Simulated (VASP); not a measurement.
A run of VASP 6.6.1:

INCAR

```
SYSTEM = Sn3Ru
  ALGO = Normal
  EDIFF = 1E-6
  ENCUT = 500
  GGA = PE
  GGA_COMPAT = .False.
  ISIF = 2
  ISMEAR = 0
  LASPH = .True.
  LCHARG = .True.
  LELF = .True.
  LREAL = .False.
  LVHAR = .True.
  LWAVE = .False.
  NBANDS = 66
  NELM = 120
  PREC = Accurate
  SIGMA = 0.1
```

File KPOINTS:

```
k-points
0
Gamma
  6 6 2
  0 0 0
```

POSCAR

```
Sn3Ru
1.0
    2.0785458688     -4.7818244157      0.0000000000
    2.0785458688      4.7818244157      0.0000000000
    0.0000000000      0.0000000000      8.8168255384
Sn Ru
6 2
Direct
    0.4268729146      0.5731270854      0.7500000000
    0.5731270854      0.4268729146      0.2500000000
    0.8562400021      0.1437599979      0.0507919413
    0.1437599979      0.8562400021      0.5507919413
    0.1437599979      0.8562400021      0.9492080587
    0.8562400021      0.1437599979      0.4492080587
    0.7231284800      0.2768715200      0.7500000000
    0.2768715200      0.7231284800      0.2500000000
```

Potentials or basis: VASP PAW PBE potentials, release 64 (Sn_d, Ru_pv).

Command:

```console
$ cat potpaw_PBE.64/Sn_d/POTCAR potpaw_PBE.64/Ru_pv/POTCAR > POTCAR
$ mpirun -np 1 vasp_std > vasp.out
```

Hardware: 1 thread of Oxide Virtual Turin-like Processor, with other jobs on the host.

Problem. How long does it take, and how much memory?

Solution. Run time: 5.9 min on 1 thread of Oxide Virtual Turin-like Processor (shared host), peak memory 0.39 GiB. Counts: scf iterations 14, k points 26.
